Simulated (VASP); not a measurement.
# Sc2SiF2 (P4/mmm) in VASP: relaxation of cell and atoms with PBE

Aim: the relaxation of cell and atoms of Sc2SiF2 with PBE.

Program: VASP 6.6.1. These are calculated values, not measurements. Logs are shortened: lines on timing, memory, paths and dates and some standing lists are left out, and cuts for length are marked.

## Step 1: The cell of the first run

The structure is tetragonal, space group P4/mmm (No. 123). The conventional cell has a = 5.448 Å, b = 5.448 Å, c = 4.028 Å, α = 90.00°, β = 90.00°, γ = 90.00°. Sc (site symmetry mmm) has 2 F at 2.01 Å and 2 Si at 2.72 Å within 2.8 Å. Within 3.6 Å of Si (site symmetry 4/mmm) lie 4 Sc at 2.72 Å and 8 F at 3.39 Å. F (site symmetry mmm) has 2 Sc at 2.01 Å within 2.7 Å.

The cell was generated, and may not be a known phase.

## Step 2: Relaxation of cell and atoms, PBE

Input file INCAR:

```
SYSTEM = Sc2SiF2
PREC = Accurate
ENCUT = 600
EDIFF = 1E-7
ISMEAR = 0
SIGMA = 0.1
LREAL = .FALSE.
LASPH = .TRUE.
NELM = 120
ALGO = Normal
ISIF = 3
LWAVE = .FALSE.
LCHARG = .FALSE.
GGA = PE
IBRION = 2
NSW = 100
EDIFFG = -0.01
GGA_COMPAT = .FALSE.
NELMIN = 4
```

Input file KPOINTS:

```
Automatic mesh
0
G
  8 8 10
  0 0 0
```

Input file POSCAR:

```
Sc2SiF2
1.0
    5.4479308745      0.0000000000      0.0000000000
    0.0000000000      5.4479308745      0.0000000000
    0.0000000000      0.0000000000      4.0283286829
Sc Si F
2 1 2
Direct
    0.5000000000      0.0000000000      0.0000000000
    0.0000000000      0.5000000000      0.0000000000
    0.0000000000      0.0000000000      0.0000000000
    0.5000000000      0.0000000000      0.5000000000
    0.0000000000      0.5000000000      0.5000000000
```

Potentials or basis: VASP PAW PBE potentials, release 64 (Sc_sv, Si, F).

Command:

```
> cat potpaw_PBE.64/Sc_sv/POTCAR potpaw_PBE.64/Si/POTCAR potpaw_PBE.64/F/POTCAR > POTCAR
> mpirun -np 1 vasp_std > vasp.out
```

OUTCAR:

```text
SYSTEM = Sc2SiF2
   PREC = Accurate
   ENCUT = 600
   EDIFF = 1E-7
   ISMEAR = 0
   LREAL = .FALSE.
   LASPH = .TRUE.
   NELM = 120
   ISIF = 3
   GGA = PE
   IBRION = 2
   NSW = 100
   EDIFFG = -0.01
   NELMIN = 4

 ion  position               nearest neighbor table
   1  0.500  0.000  0.000-   4 2.01   4 2.01   3 2.72   3 2.72
   2  0.000  0.500  0.000-   5 2.01   5 2.01   3 2.72   3 2.72
   3  0.000  0.000  0.000-   1 2.72   2 2.72   2 2.72   1 2.72
   4  0.500  0.000  0.500-   1 2.01   1 2.01
   5  0.000  0.500  0.500-   2 2.01   2 2.01

  LATTYP: Found a simple tetragonal cell.
 ALAT       =     5.4479308745
 C/A-ratio  =     0.7394236042

  Lattice vectors:

 A1 = (   5.4479308745,   0.0000000000,   0.0000000000)
 A2 = (   0.0000000000,   5.4479308745,   0.0000000000)
 A3 = (   0.0000000000,   0.0000000000,   4.0283286829)

Analysis of symmetry for initial positions (statically):
=====================================================================
 Subroutine PRICEL returns:
 Original cell was already a primitive cell.

 Routine SETGRP: Setting up the symmetry group for a
 simple tetragonal supercell.

 Subroutine GETGRP returns: Found 16 space group operations
 (whereof 16 operations were pure point group operations)
 out of a pool of 16 trial point group operations.

The static configuration has the point symmetry D_4h.

Analysis of symmetry for dynamics (positions and initial velocities):
=====================================================================
 Subroutine PRICEL returns:
 Original cell was already a primitive cell.

 Routine SETGRP: Setting up the symmetry group for a
 simple tetragonal supercell.

 Subroutine GETGRP returns: Found 16 space group operations
 (whereof 16 operations were pure point group operations)
 out of a pool of 16 trial point group operations.

The dynamic configuration has the point symmetry D_4h.

 Subroutine INISYM returns: Found 16 space group operations
 (whereof 16 operations are pure point group operations),
 and found     1 'primitive' translations

----------------------------------------------------------------------------------------

                                     Primitive cell

  volume of cell :     119.5606

  direct lattice vectors                    reciprocal lattice vectors
     5.447930874  0.000000000  0.000000000     0.183555927  0.000000000  0.000000000
     0.000000000  5.447930874  0.000000000     0.000000000  0.183555927  0.000000000
     0.000000000  0.000000000  4.028328683     0.000000000  0.000000000  0.248241908

  length of vectors
     5.447930874  5.447930874  4.028328683     0.183555927  0.183555927  0.248241908

  position of ions in fractional coordinates (direct lattice)
     0.500000000  0.000000000  0.000000000
     0.000000000  0.500000000  0.000000000
     0.000000000  0.000000000  0.000000000
     0.500000000  0.000000000  0.500000000
     0.000000000  0.500000000  0.500000000

  ion indices of the primitive-cell ions
   primitive index   ion index
                 1           1
                 2           2
                 3           3
                 4           4
                 5           5

----------------------------------------------------------------------------------------

 KPOINTS: Automatic mesh

Automatic generation of k-mesh.
 Grid dimensions read from file:
 generate k-points for:    8    8   10

 Generating k-lattice:

  Cartesian coordinates                     Fractional coordinates (reciprocal lattice)
     0.022944491  0.000000000  0.000000000     0.125000000  0.000000000  0.000000000
     0.000000000  0.022944491  0.000000000     0.000000000  0.125000000  0.000000000
     0.000000000  0.000000000  0.024824191     0.000000000  0.000000000  0.100000000

  Length of vectors
     0.022944491  0.022944491  0.024824191

  Shift w.r.t. Gamma in fractional coordinates (k-lattice)
     0.000000000  0.000000000  0.000000000

 Subroutine IBZKPT returns following result:
 ===========================================

 Found     90 irreducible k-points:

 Following reciprocal coordinates:
            Coordinates               Weight
  0.000000  0.000000  0.000000      1.000000
  0.125000  0.000000  0.000000      4.000000
  0.250000  0.000000  0.000000      4.000000
  0.375000  0.000000  0.000000      4.000000
  0.500000  0.000000  0.000000      2.000000
  0.125000  0.125000  0.000000      4.000000
[... 16 lines left out ...]
  0.375000  0.125000  0.100000     16.000000
  0.500000  0.125000  0.100000      8.000000
 [... further k-points ...]
   k-points           NKPTS =     90   k-points in BZ     NKDIM =     90   number of bands    NBANDS=     24
   number of dos      NEDOS =    301   number of ions     NIONS =      5
   total plane-waves  NPLWV =  73728
   dimension x,y,z NGX =    48 NGY =   48 NGZ =   32
   dimension x,y,z NGXF=    96 NGYF=   96 NGZF=   64
   ions per type =               2   1   2
   NGX,Y,Z   is equivalent  to a cutoff of  14.65, 14.65, 13.21 a.u.
   NGXF,Y,Z  is equivalent  to a cutoff of  29.29, 29.29, 26.41 a.u.
 SYSTEM =  Sc2SiF2
   PREC   = accura    normal or accurate (medium, high low for compatibility)
   ISTART =      0    job   : 0-new  1-cont  2-samecut
   ICHARG =      2    charge: 1-file 2-atom 10-const
   ISPIN  =      1    spin polarized calculation?
   LNONCOLLINEAR =      F non collinear calculations
   LSORBIT =      F    spin-orbit coupling
   LASPH  =      T    aspherical Exc in radial PAW
   ENCUT  =  600.0 eV  44.10 Ry    6.64 a.u.  10.88 10.88  8.05*2*pi/ulx,y,z
   NELM   =    120;   NELMIN=  4; NELMDL= -5     # of ELM steps
   EDIFF  = 0.1E-06   stopping-criterion for ELM
   LREAL  =      F    real-space projection
   EDIFFG = -.1E-01   stopping-criterion for IOM
   NSW    =    100    number of steps for IOM
   IBRION =      2    ionic relax: 0-MD 1-quasi-New 2-CG
   NFREE  =      1    steps in history (QN), initial steepest desc. (CG)
   ISIF   =      3    stress and relaxation
   ISYM   =      2    0-nonsym 1-usesym 2-fastsym
   POTIM  = 0.5000    time-step for ionic-motion
   TEBEG  =    0.0;   TEEND  =   0.0 temperature during run
   PSTRESS=    0.0 pullay stress
   NELECT =      40.0000    total number of electrons
   NUPDOWN=      -1.0000    fix difference up-down
   EMIN   =  10.00;   EMAX   =-10.00  energy-range for DOS
   EFERMI =   0.00;   METHOD = LEGACY
   ISMEAR =     0;   SIGMA  =   0.10  broadening in eV -4-tet -1-fermi 0-gaus
   EFERMI_NEDOS =   21; number of points for ismear=-14 and -15
   IALGO  =     38    algorithm
   IMIX   =      4    mixing-type and parameters
     AMIX     =   0.40;   BMIX     =  1.00
     AMIX_MAG =   1.60;   BMIX_MAG =  1.00
  volume/ion in A,a.u.               =      23.91       161.37
  Fermi-wavevector in a.u.,A,eV,Ry     =   1.136490  2.147654 17.573402  1.291609
  Thomas-Fermi vector in A             =   2.273195
   LORBIT       =      0    0 simple, 1 ext, 2 COOP (PROOUT), +10 PAW based schemes
   GGA     = PE    functional components
   LHFCALC =     F    Hartree Fock is set to
   AEXX    =    0.0000 exact exchange contribution
   IVDW    =     0    specifies the selected vdW correction
   LEPSILON=     F    determine dielectric tensor
   LRPA    =     F    only Hartree local field effects (RPA)
 conjugate gradient relaxation of ions
 non-spin polarized calculation
 Gauss-broadening in eV      SIGMA  =   0.10
  energy-cutoff  :      600.00
  volume of cell :      119.56
 maximum number of plane-waves:      4024
 NGX is ok and might be reduce to    48

--------------------------------------- Ionic step        1  -------------------------------------------

 number of electron      40.0000005 magnetization

 Free energy of the ion-electron system (eV)
  ---------------------------------------------------
  ext. energy  EPLUGINS =         0.00000000
  ---------------------------------------------------
  free energy    TOTEN  =       -29.97999351 eV

  energy without entropy =      -29.96117805  energy(sigma->0) =      -29.97058578

------------------------ aborting loop because EDIFF is reached ----------------------------------------

  FORCE on cell =-STRESS in cart. coord.  units (eV):
  Direction    XX          YY          ZZ          XY          YZ          ZX
  --------------------------------------------------------------------------------------
  -------------------------------------------------------------------------------------
  Total        0.0853111      0.0853111     -0.2052943      0.0000000      0.0000000      0.0000000
  in kB        1.1432152      1.1432152     -2.7510564      0.0000000      0.0000000      0.0000000
  external PRESSURE =      -0.1548753 kB  Pullay stress =       0.0000000 kB

 VOLUME and BASIS-vectors are now :
 -----------------------------------------------------------------------------
  energy-cutoff  :      600.00
  volume of cell :      119.56
      direct lattice vectors                 reciprocal lattice vectors
     5.447930874  0.000000000  0.000000000     0.183555927  0.000000000  0.000000000
     0.000000000  5.447930874  0.000000000     0.000000000  0.183555927  0.000000000
     0.000000000  0.000000000  4.028328683     0.000000000  0.000000000  0.248241908
[... 79 lines left out ...]
 POSITION                                       TOTAL-FORCE (eV/Angst)
 -----------------------------------------------------------------------------------
      2.72551      0.00000      0.00000         0.000000     -0.000000      0.000000
      0.00000      2.72551      0.00000         0.000000      0.000000      0.000000
      0.00000      0.00000      0.00000         0.000000     -0.000000      0.000000
      2.72551      0.00000      2.01142         0.000000     -0.000000      0.000000
      0.00000      2.72551      2.01142         0.000000      0.000000      0.000000
 -----------------------------------------------------------------------------------
    total drift:                                0.000000      0.000000      0.000000

  FREE ENERGIE OF THE ION-ELECTRON SYSTEM (eV)
  ---------------------------------------------------
  free  energy   TOTEN  =       -29.9801825731 eV

  energy  without entropy=      -29.9615632911  energy(sigma->0) =      -29.97087293

--------------------------------------- Ionic step        4  -------------------------------------------

 number of electron      40.0000004 magnetization

 Free energy of the ion-electron system (eV)
  ---------------------------------------------------
  ext. energy  EPLUGINS =         0.00000000
  ---------------------------------------------------
  free energy    TOTEN  =       -29.98022796 eV

  energy without entropy =      -29.96160217  energy(sigma->0) =      -29.97091506

 E-fermi :   2.0595     XC(G=0):  -8.2064

 val. band max:        2.0538217183   @ k =   0.5000   0.1250   0.0000
 cond. band min:       2.0625569371   @ k =   0.2500   0.2500   0.3000
 fundamental gap:      0.0087352188
 Fermi energy:         2.0595259560

 k-point     1 :       0.0000    0.0000    0.0000
  band No.  band energies     occupation
      1     -48.4714      2.00000
      2     -48.4673      2.00000
      3     -27.2246      2.00000
      4     -27.2189      2.00000
      5     -27.1586      2.00000
      6     -27.1586      2.00000
[... 16 lines left out ...]
     23       3.1461      0.00000
     24       3.3046      0.00000
[... 598 lines left out ...]
      2     -48.4688      2.00000
      3     -27.2752      2.00000
      4     -27.2752      2.00000
      5     -27.1640      2.00000
      6     -27.1501      2.00000
[... 16 lines left out ...]
     23       3.0264      0.00000
     24       3.3789      0.00000

 [... further k-points ...]

------------------------ aborting loop because EDIFF is reached ----------------------------------------

  FORCE on cell =-STRESS in cart. coord.  units (eV):
  Direction    XX          YY          ZZ          XY          YZ          ZX
  --------------------------------------------------------------------------------------
  -------------------------------------------------------------------------------------
  Total        0.0079187      0.0079187      0.0106055      0.0000000      0.0000000      0.0000000
  in kB        0.1059876      0.1059876      0.1419484      0.0000000      0.0000000      0.0000000
  external PRESSURE =       0.1179745 kB  Pullay stress =       0.0000000 kB

 VOLUME and BASIS-vectors are now :
 -----------------------------------------------------------------------------
  energy-cutoff  :      600.00
  volume of cell :      119.70
      direct lattice vectors                 reciprocal lattice vectors
     5.454534774  0.000000000  0.000000000     0.183333692  0.000000000  0.000000000
     0.000000000  5.454534774 -0.000000000     0.000000000  0.183333692 -0.000000000
     0.000000000  0.000000000  4.023405475     0.000000000  0.000000000  0.248545668

 POSITION                                       TOTAL-FORCE (eV/Angst)
 -----------------------------------------------------------------------------------
      2.72727      5.45453     -0.00000         0.000000     -0.000000      0.000000
      0.00000      2.72727      4.02341         0.000000      0.000000      0.000000
      0.00000      5.45453     -0.00000         0.000000     -0.000000      0.000000
      2.72727      5.45453      2.01170         0.000000     -0.000000      0.000000
      0.00000      2.72727      2.01170         0.000000      0.000000      0.000000
 -----------------------------------------------------------------------------------
    total drift:                                0.000000      0.000000      0.000000

  FREE ENERGIE OF THE ION-ELECTRON SYSTEM (eV)
  ---------------------------------------------------
  free  energy   TOTEN  =       -29.9802279623 eV

  energy  without entropy=      -29.9616021665  energy(sigma->0) =      -29.97091506

 reached required accuracy - stopping structural energy minimisation
```

Wall time 21 min (1 thread of Oxide Virtual Turin-like, shared host); peak memory 0.45 GiB.

What came out:

| Property | Result |
| --- | --- |
| Free energy | -29.9802 eV |
| Relaxed volume | 23.94 Å³/atom |
| Relaxed cell | a = 5.455 Å, b = 5.455 Å, c = 4.023 Å, α = 90.00°, β = 90.00°, γ = 90.00° |
| Space group after relaxing (to 0.1 Å) | P4/mmm (No. 123) |
| Energy gained by relaxing | 0.0 meV/atom |
| Ionic steps | 4 |
| Pressure after relaxing | 0.0 GPa |
| Band gap on the k mesh | zero (bands 20 and 21 overlap by 0.47 eV) |

Step by step:
```
step  energy change (eV)  largest force (eV/Å)  pressure (GPa)  volume (Å³)
   1              0.0000                0.0000           -0.02       119.56
   2             -0.0001                0.0000            0.11       119.52
   3             -0.0002                0.0000            0.07       119.53
   4             -0.0002                0.0000            0.01       119.70
```

Final structure:
```cif
data_structure
_symmetry_space_group_name_H-M 'P 1'
_symmetry_Int_Tables_number 1
_cell_length_a 5.4545
_cell_length_b 5.4545
_cell_length_c 4.0234
_cell_angle_alpha 90.000
_cell_angle_beta 90.000
_cell_angle_gamma 90.000
_cell_volume 119.70
loop_
_atom_site_label
_atom_site_type_symbol
_atom_site_fract_x
_atom_site_fract_y
_atom_site_fract_z
_atom_site_occupancy
Sc1 Sc 0.50000 0.00000 0.00000 1
Sc2 Sc 0.00000 0.50000 0.00000 1
Si1 Si 0.00000 0.00000 0.00000 1
F1 F 0.50000 0.00000 0.50000 1
F2 F 0.00000 0.50000 0.50000 1
```

Caveat: semilocal functionals underestimate gaps, and a narrow one can read as zero.
